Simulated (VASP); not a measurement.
Input of a VASP 6.6.1 run:

The input INCAR:

```
PREC     = Accurate       # precision mode
ENCUT    = 600            # plane-wave cutoff, eV
EDIFF    = 1E-6           # SCF threshold, eV
ISMEAR   = -1             # smearing method
SIGMA    = 0.1            # smearing width, eV
LREAL    = F              # projectors in reciprocal space
LASPH    = T              # aspherical terms in the spheres
NELM     = 60             # most SCF steps
ALGO     = Normal         # electronic algorithm
ISIF     = 3              # what is computed and relaxed
LWAVE    = F              # write WAVECAR
LCHARG   = F              # write CHGCAR
GGA      = PS             # functional
IBRION   = 2              # ionic algorithm
NSW      = 100            # ionic steps
EDIFFG   = -0.002         # ionic threshold
PSTRESS  = 40.0
```

File KPOINTS:

```
regular mesh
0
Gamma
  24 24 14
```

Contents of POSCAR:

```
Be
1.0
    2.2567956629      0.0000000000      0.0000000000
   -1.1283978314      1.9544423752      0.0000000000
    0.0000000000      0.0000000000      3.5543541683
Be
2
Direct
    0.3333333333      0.6666666667      0.2500000000
    0.6666666667      0.3333333333      0.7500000000
```

Potentials or basis: VASP PAW PBE potentials, release 64 (Be).

Command:

```console
$ cat potpaw_PBE.64/Be/POTCAR > POTCAR
$ mpirun -np 1 vasp_std > vasp.out
```

Question: Estimate the band gap on the k mesh.

Answer: Zero (bands 2 and 3 overlap by 2.09 eV).

Question: What does it give for the relaxed cell?

Answer: a = 2.235 Å, b = 2.235 Å, c = 3.525 Å, α = 90.00°, β = 90.00°, γ = 120.00°.

The path:
```
step  energy change (eV)  largest force (eV/Å)  pressure (GPa)  volume (Å³)
   1              0.0000                0.0000            0.37        15.68
   2              0.0050                0.0000            3.74        15.28
   3              0.0057                0.0000            4.00        15.25
   4              0.0059                0.0000            4.07        15.24
   5              0.0060                0.0000            4.07        15.24
   6              0.0060                0.0000            4.07        15.24
   7              0.0058                0.0000            4.00        15.25
```

Caveat: the cell is relaxed towards a set pressure, so the run minimises the enthalpy, not the energy; the PAW data sets were made with another functional, which shifts forces and pressure a little.

Timing: the PBEsol cell relaxation behind this (2 atoms in its input) took 50 s on one MPI rank of Intel Xeon 6975P-C (Granite Rapids). The host was shared with other jobs, which can slow a run.
